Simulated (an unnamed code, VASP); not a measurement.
**One calculation of V, two programs**

INCAR

```
SYSTEM = V
PREC     = Accurate       ! precision mode
ENCUT    = 520            ! plane-wave cutoff, eV
EDIFF    = 1E-6           ! SCF threshold, eV
ISMEAR   = 1              ! smearing method
SIGMA    = 0.6            ! smearing width, eV
LREAL    = .False.        ! projectors in reciprocal space
LASPH    = .True.         ! aspherical terms in the spheres
NELM     = 100            ! most SCF steps
ALGO     = Normal         ! electronic algorithm
ISIF     = 2              ! what is computed and relaxed
LWAVE    = .False.        ! write WAVECAR
LCHARG   = .True.         ! write CHGCAR
GGA      = CA             ! functional
LELF     = .True.         ! ELF
LVHAR    = .True.       
NBANDS   = 12             ! bands
```

The input KPOINTS:

```
regular mesh
0
Gamma
  15 15 15
  0 0 0
```

The input POSCAR:

```
V
1.0
   -1.4636513664      1.4636513664      1.4636513664
    1.4636513664     -1.4636513664      1.4636513664
    1.4636513664      1.4636513664     -1.4636513664
V
1
Direct
    0.0000000000      0.0000000000      0.0000000000
```

Input for the unnamed code:

```yaml
crystal:
  lattice:
    - [-1.4636513664, 1.4636513664, 1.4636513664]
    - [1.4636513664, -1.4636513664, 1.4636513664]
    - [1.4636513664, 1.4636513664, -1.4636513664]
  atoms:
    - { symbol: V, position: [0.0, 0.0, 0.0] }
hamiltonian:
  xc: lda
  pseudopotentials:
    kind: paw
    paw:
      V: "pseudopotentials/V.paw"
basis:
  ecutwfc: 420
  fft_grid_basis: typed
kpoints:
  mp_grid: { grid: [15, 15, 15], shift: [0, 0, 0] }
magnetization:
  spin_polarized: false
scf:
  occupations: { method: cold, width: 0.6 }
  lower_state_search: "off"
output:
  stress: true
```

Alike in both runs: task single point; functional LDA; k mesh 15 × 15 × 15; no spin polarisation.

|  | VASP | unnamed code |
| --- | --- | --- |
| version | VASP 6.6.1 | unnamed code |
| potentials or method | VASP PAW LDA potentials, release 64 (V_sv), cutoff 520 eV | plane waves (420 eV) with PAW, scalar-relativistic |
| occupations | methfessel-paxton of order 1, width 0.6 eV | cold, width 0.6 eV |
| valence electrons in the cell | 13 | 13 |

```tsv
	VASP	unnamed code	unnamed code less VASP
pressure (GPa)	0.3	-0.8	-1.07
```

LDA's correlation is that of Perdew and Zunger in VASP and of Perdew and Wang (1992) in the unnamed code.

Run times:

|  | unnamed code | VASP |
| --- | --- | --- |
| wall time | 0.58 s | not given |
| run on | 2 threads | 1 core |
| processor | Arm Neoverse V2 | Intel Xeon 8259CL |
| launch command | `dft run input.yaml --threads 2 --pin off --max-ram 5120MiB --backend cpu --events-out ev --progress --plain --runs-dir out` | `mpirun -np 1 vasp_std > vasp.out` |

Each run was timed once on a shared host, so it is rough. A time includes anything else that the run computed. The unnamed code was a development build.
